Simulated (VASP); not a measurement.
# CuI3 (Pm-3n) in VASP: further runs

Runs on CuI3. Level: PBE. Tasks: single point, relaxation of cell and atoms.

Program: VASP 6.6.1. These are calculated values, not measurements. Logs are shortened: lines on timing, memory, paths and dates and some standing lists are left out, and cuts for length are marked.

## (1) The cell of the first run

It takes space group Pm-3n (No. 223, cubic). The conventional cell has a = 6.322 Å, b = 6.322 Å, c = 6.322 Å, α = 90.00°, β = 90.00°, γ = 90.00°. Within 4.6 Å of Cu (site symmetry m-3) lie 12 I at 3.53 Å. I (site symmetry -4m2) has 10 I at 3.16 to 3.87 Å and 4 Cu at 3.53 Å within 4.2 Å.

The cell was generated, and may not be a known phase.

## (2) Single point, PBE, collinear spin

File INCAR:

```
PREC = Accurate
ENCUT = 520
EDIFF = 1E-6
ISMEAR = 0
SIGMA = 0.15
LREAL = F
LASPH = T
NELM = 150
ALGO = Normal
ISIF = 2
LWAVE = F
LCHARG = T
ISPIN = 2
MAGMOM = 1 1 0 0 0 0 0 0
LORBIT = 11
LMAXMIX = 4
GGA = PE
LELF = T
LVHAR = T
NBANDS = 46
```

File KPOINTS:

```
Automatic mesh
0
Gamma
  2 2 2
```

File POSCAR:

```
CuI3
1.0
    6.3216090579      0.0000000000      0.0000000000
    0.0000000000      6.3216090579      0.0000000000
    0.0000000000      0.0000000000      6.3216090579
Cu I
2 6
Direct
    0.0000000000      0.0000000000      0.0000000000
    0.5000000000      0.5000000000      0.5000000000
    0.2500000000      0.0000000000      0.5000000000
    0.5000000000      0.7500000000      0.0000000000
    0.7500000000      0.0000000000      0.5000000000
    0.5000000000      0.2500000000      0.0000000000
    0.0000000000      0.5000000000      0.7500000000
    0.0000000000      0.5000000000      0.2500000000
```

Potentials or basis: VASP PAW PBE potentials, release 64 (Cu, I).

On the command line:

```bash
cat potpaw_PBE.64/Cu/POTCAR potpaw_PBE.64/I/POTCAR > POTCAR
mpirun -np 1 vasp_std > vasp.out
```

OUTCAR:

```text
PREC = Accurate
   ENCUT = 520
   EDIFF = 1E-6
   ISMEAR = 0
   LREAL = F
   LASPH = T
   NELM = 150
   ISIF = 2
   ISPIN = 2
   LORBIT = 11
   GGA = PE

 ion  position               nearest neighbor table
   1  0.000  0.000  0.000-
   2  0.500  0.500  0.500-
   3  0.250  0.000  0.500-   5 3.16   5 3.16
   4  0.500  0.750  0.000-   6 3.16   6 3.16
   5  0.750  0.000  0.500-   3 3.16   3 3.16
   6  0.500  0.250  0.000-   4 3.16   4 3.16
   7  0.000  0.500  0.750-   8 3.16   8 3.16
   8  0.000  0.500  0.250-   7 3.16   7 3.16

  LATTYP: Found a simple cubic cell.
 ALAT       =     6.3216090579

  Lattice vectors:

 A1 = (   6.3216090579,   0.0000000000,   0.0000000000)
 A2 = (   0.0000000000,   6.3216090579,   0.0000000000)
 A3 = (   0.0000000000,   0.0000000000,   6.3216090579)

Analysis of symmetry for initial positions (statically):
=====================================================================
 Subroutine PRICEL returns:
 Original cell was already a primitive cell.

 Routine SETGRP: Setting up the symmetry group for a
 simple cubic supercell.

 Subroutine GETGRP returns: Found 48 space group operations
 (whereof 24 operations were pure point group operations)
 out of a pool of 48 trial point group operations.

The static configuration has the point symmetry T_h .
 The point group associated with its full space group is O_h .

Analysis of symmetry for dynamics (positions and initial velocities):
=====================================================================
 Subroutine PRICEL returns:
 Original cell was already a primitive cell.

 Routine SETGRP: Setting up the symmetry group for a
 simple cubic supercell.

 Subroutine GETGRP returns: Found 48 space group operations
 (whereof 24 operations were pure point group operations)
 out of a pool of 48 trial point group operations.

The dynamic configuration has the point symmetry T_h .
 The point group associated with its full space group is O_h .

Analysis of structural, dynamic, and magnetic symmetry:
=====================================================================
 Subroutine PRICEL returns:
 Original cell was already a primitive cell.

 Routine SETGRP: Setting up the symmetry group for a
 simple cubic supercell.

 Subroutine GETGRP returns: Found 48 space group operations
 (whereof 24 operations were pure point group operations)
 out of a pool of 48 trial point group operations.

The overall configuration has the point symmetry T_h .
 The point group associated with its full space group is O_h .

 Subroutine INISYM returns: Found 48 space group operations
 (whereof 24 operations are pure point group operations),
 and found     1 'primitive' translations

----------------------------------------------------------------------------------------

                                     Primitive cell

  volume of cell :     252.6288

  direct lattice vectors                    reciprocal lattice vectors
     6.321609058  0.000000000  0.000000000     0.158187574  0.000000000  0.000000000
     0.000000000  6.321609058  0.000000000     0.000000000  0.158187574  0.000000000
     0.000000000  0.000000000  6.321609058     0.000000000  0.000000000  0.158187574

  length of vectors
     6.321609058  6.321609058  6.321609058     0.158187574  0.158187574  0.158187574

  position of ions in fractional coordinates (direct lattice)
     0.000000000  0.000000000  0.000000000
     0.500000000  0.500000000  0.500000000
     0.250000000  0.000000000  0.500000000
     0.500000000  0.750000000  0.000000000
     0.750000000  0.000000000  0.500000000
     0.500000000  0.250000000  0.000000000
     0.000000000  0.500000000  0.750000000
     0.000000000  0.500000000  0.250000000

  ion indices of the primitive-cell ions
   primitive index   ion index
                 1           1
                 2           2
                 3           3
                 4           4
                 5           5
                 6           6
                 7           7
                 8           8

----------------------------------------------------------------------------------------

 KPOINTS: Automatic mesh

Automatic generation of k-mesh.
 Grid dimensions read from file:
 generate k-points for:    2    2    2

 Generating k-lattice:

  Cartesian coordinates                     Fractional coordinates (reciprocal lattice)
     0.079093787  0.000000000  0.000000000     0.500000000  0.000000000  0.000000000
     0.000000000  0.079093787  0.000000000     0.000000000  0.500000000  0.000000000
     0.000000000  0.000000000  0.079093787     0.000000000  0.000000000  0.500000000

  Length of vectors
     0.079093787  0.079093787  0.079093787

  Shift w.r.t. Gamma in fractional coordinates (k-lattice)
     0.000000000  0.000000000  0.000000000

 Subroutine IBZKPT returns following result:
 ===========================================

 Found      4 irreducible k-points:

 Following reciprocal coordinates:
            Coordinates               Weight
  0.000000  0.000000  0.000000      1.000000
  0.500000  0.000000  0.000000      3.000000
  0.500000  0.500000  0.000000      3.000000
  0.500000  0.500000  0.500000      1.000000
   k-points           NKPTS =      4   k-points in BZ     NKDIM =      4   number of bands    NBANDS=     46
   number of dos      NEDOS =    301   number of ions     NIONS =      8
   total plane-waves  NPLWV = 110592
   dimension x,y,z NGX =    48 NGY =   48 NGZ =   48
   dimension x,y,z NGXF=    96 NGYF=   96 NGZF=   96
   ions per type =               2   6
   NGX,Y,Z   is equivalent  to a cutoff of  12.62, 12.62, 12.62 a.u.
   NGXF,Y,Z  is equivalent  to a cutoff of  25.25, 25.25, 25.25 a.u.
 SYSTEM =  unknown system
   PREC   = accura    normal or accurate (medium, high low for compatibility)
   ISTART =      0    job   : 0-new  1-cont  2-samecut
   ICHARG =      2    charge: 1-file 2-atom 10-const
   ISPIN  =      2    spin polarized calculation?
   LNONCOLLINEAR =      F non collinear calculations
   LSORBIT =      F    spin-orbit coupling
   LASPH  =      T    aspherical Exc in radial PAW
   ENCUT  =  520.0 eV  38.22 Ry    6.18 a.u.  11.75 11.75 11.75*2*pi/ulx,y,z
   NELM   =    150;   NELMIN=  2; NELMDL= -5     # of ELM steps
   EDIFF  = 0.1E-05   stopping-criterion for ELM
   LREAL  =      F    real-space projection
   EDIFFG = 0.1E-04   stopping-criterion for IOM
   NSW    =      0    number of steps for IOM
   IBRION =     -1    ionic relax: 0-MD 1-quasi-New 2-CG
   NFREE  =      0    steps in history (QN), initial steepest desc. (CG)
   ISIF   =      2    stress and relaxation
   ISYM   =      2    0-nonsym 1-usesym 2-fastsym
   POTIM  = 0.5000    time-step for ionic-motion
   TEBEG  =    0.0;   TEEND  =   0.0 temperature during run
   PSTRESS=    0.0 pullay stress
   NELECT =      64.0000    total number of electrons
   NUPDOWN=      -1.0000    fix difference up-down
   EMIN   =  10.00;   EMAX   =-10.00  energy-range for DOS
   EFERMI =   0.00;   METHOD = LEGACY
   ISMEAR =     0;   SIGMA  =   0.15  broadening in eV -4-tet -1-fermi 0-gaus
   EFERMI_NEDOS =   21; number of points for ismear=-14 and -15
   IALGO  =     38    algorithm
   IMIX   =      4    mixing-type and parameters
     AMIX     =   0.40;   BMIX     =  1.00
     AMIX_MAG =   1.60;   BMIX_MAG =  1.00
  volume/ion in A,a.u.               =      31.58       213.10
  Fermi-wavevector in a.u.,A,eV,Ry     =   1.035875  1.957519 14.599544  1.073036
  Thomas-Fermi vector in A             =   2.170239
   LORBIT       =     11    0 simple, 1 ext, 2 COOP (PROOUT), +10 PAW based schemes
   GGA     = PE    functional components
   LHFCALC =     F    Hartree Fock is set to
   AEXX    =    0.0000 exact exchange contribution
   IVDW    =     0    specifies the selected vdW correction
   LEPSILON=     F    determine dielectric tensor
   LRPA    =     F    only Hartree local field effects (RPA)
 spin polarized calculation
 Gauss-broadening in eV      SIGMA  =   0.15
  energy-cutoff  :      520.00
  volume of cell :      252.63
 maximum number of plane-waves:      6859
 NGX is ok and might be reduce to    48

 number of electron      64.0000064 magnetization      -0.0091586

 number of electron      64.0000064 magnetization       0.0014717

 Free energy of the ion-electron system (eV)
  ---------------------------------------------------
  ext. energy  EPLUGINS =         0.00000000
  ---------------------------------------------------
  free energy    TOTEN  =       -13.19411557 eV

  energy without entropy =      -13.12768287  energy(sigma->0) =      -13.16089922

 E-fermi :   4.1533     XC(G=0):  -9.1505

 val. band max:        4.0255195289   @ k =   0.5000   0.0000   0.0000
 cond. band min:       4.3252159043   @ k =   0.5000   0.5000   0.0000
 fundamental gap:      0.2996963754
 Fermi energy:         4.1532646785

 spin component 1

 k-point     1 :       0.0000    0.0000    0.0000
  band No.  band energies     occupation
      1      -9.1773      1.00000
      2      -8.2407      1.00000
      3      -8.2407      1.00000
      4      -7.0061      1.00000
      5      -7.0061      1.00000
      6      -7.0061      1.00000
[... 36 lines left out ...]
     43      10.8548      0.00000
     44      12.2604      0.00000

 k-point     2 :       0.5000    0.0000    0.0000
  band No.  band energies     occupation
      1      -8.7227      1.00000
      2      -8.7227      1.00000
      3      -7.7514      1.00000
      4      -7.7514      1.00000
      5      -6.9994      1.00000
      6      -6.9994      1.00000
[... 36 lines left out ...]
     43      11.6243      0.00000
     44      11.6243      0.00000

 k-point     3 :       0.5000    0.5000    0.0000
  band No.  band energies     occupation
      1      -8.5823      1.00000
      2      -8.2836      1.00000
      3      -7.9399      1.00000
      4      -7.9399      1.00000
      5      -7.5117      1.00000
      6      -6.9935      1.00000
[... 36 lines left out ...]
     43      10.9292      0.00000
     44      10.9612      0.00000

 k-point     4 :       0.5000    0.5000    0.5000
  band No.  band energies     occupation
      1      -7.9281      1.00000
      2      -7.9281      1.00000
      3      -7.9281      1.00000
      4      -7.9281      1.00000
      5      -7.9281      1.00000
      6      -7.9281      1.00000
[... 36 lines left out ...]
     43      12.5254      0.00000
     44      12.5254      0.00000
 Fermi energy:         4.1532646785

 spin component 2

 k-point     1 :       0.0000    0.0000    0.0000
  band No.  band energies     occupation
      1      -9.1772      1.00000
      2      -8.2406      1.00000
      3      -8.2406      1.00000
      4      -7.0060      1.00000
      5      -7.0060      1.00000
      6      -7.0060      1.00000
[... 36 lines left out ...]
     43      10.8548      0.00000
     44      12.2604      0.00000

 k-point     2 :       0.5000    0.0000    0.0000
  band No.  band energies     occupation
      1      -8.7226      1.00000
      2      -8.7226      1.00000
      3      -7.7513      1.00000
      4      -7.7513      1.00000
      5      -6.9993      1.00000
      6      -6.9993      1.00000
[... 36 lines left out ...]
     43      11.6243      0.00000
     44      11.6243      0.00000

 k-point     3 :       0.5000    0.5000    0.0000
  band No.  band energies     occupation
      1      -8.5822      1.00000
      2      -8.2835      1.00000
      3      -7.9398      1.00000
      4      -7.9398      1.00000
      5      -7.5116      1.00000
      6      -6.9934      1.00000
[... 36 lines left out ...]
     43      10.9292      0.00000
     44      10.9611      0.00000

 k-point     4 :       0.5000    0.5000    0.5000
  band No.  band energies     occupation
      1      -7.9280      1.00000
      2      -7.9280      1.00000
      3      -7.9280      1.00000
      4      -7.9280      1.00000
      5      -7.9280      1.00000
      6      -7.9280      1.00000
[... 36 lines left out ...]
     43      12.5254      0.00000
     44      12.5254      0.00000
 [bands above 44 left out]

------------------------ aborting loop because EDIFF is reached ----------------------------------------

  FORCE on cell =-STRESS in cart. coord.  units (eV):
  Direction    XX          YY          ZZ          XY          YZ          ZX
  --------------------------------------------------------------------------------------
  -------------------------------------------------------------------------------------
  Total       -0.9714966     -0.9714966     -0.9714966     -0.0000000      0.0000000      0.0000000
  in kB       -6.1612518     -6.1612518     -6.1612518     -0.0000000      0.0000000      0.0000000
  external PRESSURE =      -6.1612518 kB  Pullay stress =       0.0000000 kB

 VOLUME and BASIS-vectors are now :
 -----------------------------------------------------------------------------
  energy-cutoff  :      520.00
  volume of cell :      252.63
      direct lattice vectors                 reciprocal lattice vectors
     6.321609058  0.000000000  0.000000000     0.158187574  0.000000000  0.000000000
     0.000000000  6.321609058  0.000000000     0.000000000  0.158187574  0.000000000
     0.000000000  0.000000000  6.321609058     0.000000000  0.000000000  0.158187574

 POSITION                                       TOTAL-FORCE (eV/Angst)
 -----------------------------------------------------------------------------------
      0.00000      0.00000      0.00000         0.000000      0.000000     -0.000000
      3.16080      3.16080      3.16080         0.000000      0.000000     -0.000000
      1.58040      0.00000      3.16080        -0.000000     -0.000000      0.000000
      3.16080      4.74121      0.00000        -0.000000     -0.000000      0.000000
      4.74121      0.00000      3.16080         0.000000     -0.000000     -0.000000
      3.16080      1.58040      0.00000        -0.000000      0.000000     -0.000000
      0.00000      3.16080      4.74121         0.000000      0.000000     -0.000000
      0.00000      3.16080      1.58040         0.000000      0.000000      0.000000
 -----------------------------------------------------------------------------------
    total drift:                                0.000000     -0.000000     -0.000000

  FREE ENERGIE OF THE ION-ELECTRON SYSTEM (eV)
  ---------------------------------------------------
  free  energy   TOTEN  =       -13.1941155731 eV

  energy  without entropy=      -13.1276828652  energy(sigma->0) =      -13.16089922

 total charge

# of ion       s       p       d       tot
------------------------------------------
    1        0.149   0.059   9.421   9.628
    2        0.149   0.059   9.421   9.628
    3        1.544   2.639   0.028   4.211
    4        1.544   2.639   0.028   4.211
    5        1.544   2.639   0.028   4.211
    6        1.544   2.639   0.028   4.211
    7        1.544   2.639   0.028   4.211
    8        1.544   2.639   0.028   4.211
--------------------------------------------------
tot          9.563  15.951  19.009  44.522

 magnetization (x)

# of ion       s       p       d       tot
------------------------------------------
    1       -0.000  -0.000   0.000   0.000
    2       -0.000  -0.000   0.000   0.000
    3        0.000   0.000  -0.000   0.000
    4        0.000   0.000  -0.000   0.000
    5        0.000   0.000  -0.000   0.000
    6        0.000   0.000  -0.000   0.000
    7        0.000   0.000  -0.000   0.000
    8        0.000   0.000  -0.000   0.000
--------------------------------------------------
tot          0.000   0.000   0.000   0.001
```

Wall time 1.7 min (1 thread of AMD EPYC 9R14 (Zen 4), shared host); peak memory 0.39 GiB.

Results:

| Quantity | Value |
| --- | --- |
| Free energy | -13.1941 eV |
| Pressure | -0.6 GPa |
| Band gap on the k mesh | zero (filled and empty bands overlap) |
| Net moment | 0.00 μB per cell |
| Valence electrons inside the program's atomic spheres | Cu 9.63; I 4.21 |

Caveat: the k points lie up to 0.50 Å⁻¹ apart, too coarse for converged energies and pressures of a metal; spin-orbit coupling is left out, which moves the levels of the heavy elements.

## (3) Relaxation of cell and atoms, PBE, collinear spin

This run uses another cell than the first one, of 33.21 Å³/atom.

File INCAR:

```
SYSTEM = CuI3
PREC = Accurate ; ENCUT = 600
EDIFF = 1E-7 ; ISMEAR = 0
SIGMA = 0.15 ; LREAL = .FALSE.
LASPH = .TRUE. ; NELM = 150
ALGO = Normal ; ISIF = 3
LWAVE = .FALSE. ; LCHARG = .FALSE.
ISPIN = 2 ; MAGMOM = 1 1 0 0 0 0 0 0
LORBIT = 11 ; LMAXMIX = 4
GGA = PE ; IBRION = 2
NSW = 36 ; EDIFFG = -0.08
```

File KPOINTS:

```
regular mesh
0
G
  2 2 2
  0 0 0
```

POSCAR: that of step 2 with these lines changed.

```diff
@@ -2,5 +2,5 @@
 1.0
-    6.3216090579      0.0000000000      0.0000000000
-    0.0000000000      6.3216090579      0.0000000000
-    0.0000000000      0.0000000000      6.3216090579
+    6.4287991800      0.0000000000      0.0000000000
+    0.0000000000      6.4287991800      0.0000000000
+    0.0000000000      0.0000000000      6.4287991800
 Cu I
```

Potentials or basis: VASP PAW PBE potentials, release 64 (Cu, I).

On the command line:

```bash
cat potpaw_PBE.64/Cu/POTCAR potpaw_PBE.64/I/POTCAR > POTCAR
mpirun -np 1 vasp_std > vasp.out
```

Run time: 6.2 min. Hardware: 1 thread of AMD EPYC 9R14 (Zen 4), shared host; peak memory 0.52 GiB.

It converged, with:

| Property | Result |
| --- | --- |
| Free energy | -13.2040 eV |
| Relaxed volume | 30.90 Å³/atom |
| Relaxed cell | a = 6.276 Å, b = 6.276 Å, c = 6.276 Å, α = 90.00°, β = 90.00°, γ = 90.00° |
| Space group after relaxing (to 0.1 Å) | Pm-3n (No. 223) |
| Energy gained by relaxing | 13.5 meV/atom |
| Ionic steps | 3 |
| Pressure after relaxing | 0.0 GPa |
| Band gap on the k mesh | zero (filled and empty bands overlap) |
| Net moment | 0.00 μB per cell |
| Valence electrons inside the program's atomic spheres | Cu 9.63; I 4.22 |

The path:
```tsv
step	energy change (eV)	largest force (eV/Å)	pressure (GPa)	volume (Å³)
1	0.0000	0.0000	-1.77	265.70
2	-0.1010	0.0000	-0.52	251.84
3	-0.1080	0.0000	0.03	247.20
```

Final structure:
```
CELL_PARAMETERS angstrom
6.27603 0.00000 0.00000
0.00000 6.27603 0.00000
0.00000 0.00000 6.27603
ATOMIC_POSITIONS crystal
Cu 0.00000 0.00000 0.00000
Cu 0.50000 0.50000 0.50000
I 0.25000 0.00000 0.50000
I 0.50000 0.75000 0.00000
I 0.75000 0.00000 0.50000
I 0.50000 0.25000 0.00000
I 0.00000 0.50000 0.75000
I 0.00000 0.50000 0.25000
```

Levels at points of the mesh, in eV from the Fermi level:
Spin up:
```csv
k point,band 28,band 29,band 30,band 31,band 32,band 33,band 34,band 35,band 36,band 37
"(0.00, 0.00, 0.00)",-0.54,-0.16,-0.16,-0.16,0.27,0.72,2.13,2.13,2.13,4.64
"(0.50, 0.00, 0.00)",-0.74,-0.45,-0.45,-0.13,-0.13,1.11,1.11,2.14,2.14,5.00
"(0.50, 0.50, 0.00)",-0.77,-0.33,-0.33,-0.20,-0.20,0.19,1.81,1.81,2.16,4.35
"(0.50, 0.50, 0.50)",-0.70,-0.70,-0.70,-0.24,-0.24,-0.24,-0.24,2.34,2.34,4.94
```
Spin down:
```
           k point  band 30  band 31  band 32  band 33  band 34  band 35
(0.00, 0.00, 0.00)    -0.16    -0.16     0.27     0.72     2.13     2.13
(0.50, 0.00, 0.00)    -0.45    -0.13    -0.13     1.11     1.11     2.14
(0.50, 0.50, 0.00)    -0.33    -0.20    -0.20     0.19     1.81     1.81
(0.50, 0.50, 0.50)    -0.70    -0.24    -0.24    -0.24    -0.24     2.34
```

Caveat: the k points lie up to 0.50 Å⁻¹ apart in the final cell, too coarse for converged energies and pressures of a metal; spin-orbit coupling is left out, which moves the levels of the heavy elements.

The gap in the log of VASP goes by the Fermi energy; the results here count the filled bands.